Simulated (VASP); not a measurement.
Write the native input for VASP 6.6.1 that does the following.

| Property | Result |
| --- | --- |
| Task | relaxation of cell and atoms |
| Functional | revPBE |
| Potentials or basis | VASP PAW PBE potentials, release 64 (V_sv, H, Gd) |
| Cutoff | 600 eV |
| k mesh | 8 × 8 × 8 |
| Occupations | methfessel-paxton, width 0.0479 eV |
| Spin | collinear spin, ferrimagnetic start |
| Starting moments | [0.4, 0.0, 0.0, 0.0, -6.9] μB |
| Dipole correction | no |
| Further INCAR settings | ALGO = Normal; EDIFF = 1e-06; IBRION = 2; EDIFFG = -0.01; NSW = 60; ISIF = 3 |

The structure of GdVH3 lies in POSCAR:

```
GdVH3
1.0
    3.6615011500      0.0000000000      0.0000000000
    0.0000000000      3.6615011500      0.0000000000
    0.0000000000      0.0000000000      3.6615011500
V H Gd
1 3 1
Direct
    0.0000000000      0.0000000000      0.0000000000
    0.5000000000      0.0000000000      0.0000000000
    0.0000000000      0.5000000000      0.0000000000
    0.0000000000      0.0000000000      0.5000000000
    0.5000000000      0.5000000000      0.5000000000
```

These files were run (other wordings do the same):

INCAR

```
PREC = Accurate
ENCUT = 600
EDIFF = 1E-6
ISMEAR = 1
SIGMA = 0.0479
LREAL = False
LASPH = True
NELM = 150
ALGO = Normal
ISIF = 3
LWAVE = False
LCHARG = False
ISPIN = 2
MAGMOM = 0.4 0 0 0 -6.9
LORBIT = 11
LMAXMIX = 6
GGA = RE
IBRION = 2
NSW = 60
EDIFFG = -0.01
```

KPOINTS

```
regular mesh
0
Gamma
  8 8 8
```

Potentials or basis: VASP PAW PBE potentials, release 64 (V_sv, H, Gd).

Command:

```sh
$ cat potpaw_PBE.64/V_sv/POTCAR potpaw_PBE.64/H/POTCAR potpaw_PBE.64/Gd/POTCAR > POTCAR
$ mpirun -np 1 vasp_std > vasp.out
```

Results of the run:

```yaml
Relaxed_volume: 10.12 Å³/atom
Relaxed_cell: a = 3.699 Å, b = 3.699 Å, c = 3.699 Å, α = 90.00°, β = 90.00°, γ = 90.00°
Space_group_after_relaxing_to_0.05_Å: Pm-3m (No. 221)
Energy_gained_by_relaxing: 2.3 meV/atom
Ionic_steps: 3
Pressure_after_relaxing: -0.2 GPa
Band_gap_on_the_k_mesh: zero (filled and empty bands overlap)
Net_moment: -6.00 μB per cell
Site_moments: V +1.10; H +0.00; Gd -6.82 μB
Valence_electrons_inside_the_program's_atomic_spheres: V 11.61; H 0.56; Gd 15.23
```

Caveat: the PAW data sets were made with another functional, which shifts forces and pressure a little; spin-orbit coupling is left out, which moves the levels of the heavy elements; without U or exact exchange the f levels are misplaced, which can close gaps and shift moments and volumes.

Run time: 10 min on 1 thread of Intel(R) Xeon(R) Platinum 8259CL CPU @ 2.50GHz (Skylake/Cascade Lake) (shared host), peak memory 0.27 GiB.
